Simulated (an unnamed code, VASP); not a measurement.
## One calculation of AlRh, two programs

The input INCAR:

```
SYSTEM = AlRh
PREC = Accurate
ENCUT = 500
EDIFF = 1E-6
ISMEAR = 0
SIGMA = 0.1
LREAL = .FALSE.
LASPH = .TRUE.
NELM = 120
ALGO = Normal
ISIF = 2
LWAVE = .FALSE.
LCHARG = .FALSE.
NBANDS = 16
GGA_COMPAT = .FALSE.
```

KPOINTS

```
regular mesh
0
G
  14 14 14
  0 0 0
```

File POSCAR:

```
AlRh
1.0
    2.9483805281      0.0000000000      0.0000000000
    0.0000000000      2.9483805281      0.0000000000
    0.0000000000      0.0000000000      2.9483805281
Rh Al
1 1
Direct
    0.0000000000      0.0000000000      0.0000000000
    0.5000000000      0.5000000000      0.5000000000
```

Input for the unnamed code:

```yaml
crystal:
  lattice:
    - [2.9483805281, 0.0, 0.0]
    - [0.0, 2.9483805281, 0.0]
    - [0.0, 0.0, 2.9483805281]
  atoms:
    - { symbol: Rh, position: [0.0, 0.0, 0.0] }
    - { symbol: Al, position: [0.5, 0.5, 0.5] }
basis:
  ecutwfc: 420
kpoints:
  mp_grid: { grid: [14, 14, 14] }
  band_path:
    path:
      - [[0.0, 0.0, 0.0], [0.0, 0.5, 0.0], [0.5, 0.5, 0.0], [0.0, 0.0, 0.0], [0.5, 0.5, 0.5], [0.0, 0.5, 0.0]]
      - [[0.5, 0.5, 0.5], [0.5, 0.5, 0.0]]
    npoints: 10
hamiltonian:
  xc: lda
  pseudopotentials: { kind: paw, paw: { folder: soft_1 } }
scf:
  occupations: { method: gaussian, width: 0.1 }
  n_extra_bands: 7
output:
  forces: true
  stress: true
  eigenvalues: true
  dos: { projected: false, de: 0.02, nscf_kmesh: { grid: [21, 21, 21] } }
  write_density: true
  write_potential: true
  elf: true
  volumetric_format: npy
```

Alike in both runs: task single point; functional LDA; k mesh 14 × 14 × 14; occupations gaussian, width 0.1 eV; no spin polarisation.

|  | VASP | unnamed code |
| --- | --- | --- |
| version | VASP 6.6.1 | unnamed code |
| potentials or method | VASP PAW LDA potentials, release 64 (Rh_pv, Al), cutoff 500 eV | scalar-relativistic, plane waves, PAW |
| valence electrons in the cell | 18 | 20 |

The unnamed code gave:

```
gap on the k mesh at the Fermi level (eV) : none
pressure (GPa)                            : 0.0
```

Task: What did VASP give for the same quantities?

Result: gap on the k mesh at the Fermi level (eV): none; pressure (GPa): 0.7.

LDA's correlation is that of Perdew and Zunger in VASP and of Perdew and Wang (1992) in the unnamed code. A gap of «none» marks a metal or a gap that the smearing closes. VASP's potentials hold 18 valence electrons a cell and the unnamed code's 20, so a difference there can come from the potentials and not from the codes.

Time and hardware:

- unnamed code: 2.1 s of wall time on 4 threads of an Intel Xeon Platinum 8259CL (Skylake/Cascade Lake), started by `dft run input.yaml --threads 4 --pin off --max-ram 10240MiB --backend cpu --events-out ev --progress --plain --runs-dir out`.

Each run was timed once on a shared host, so it is rough. A run may also have computed things that aren't shown. The unnamed code was a development build. These times show the scale of the cost.
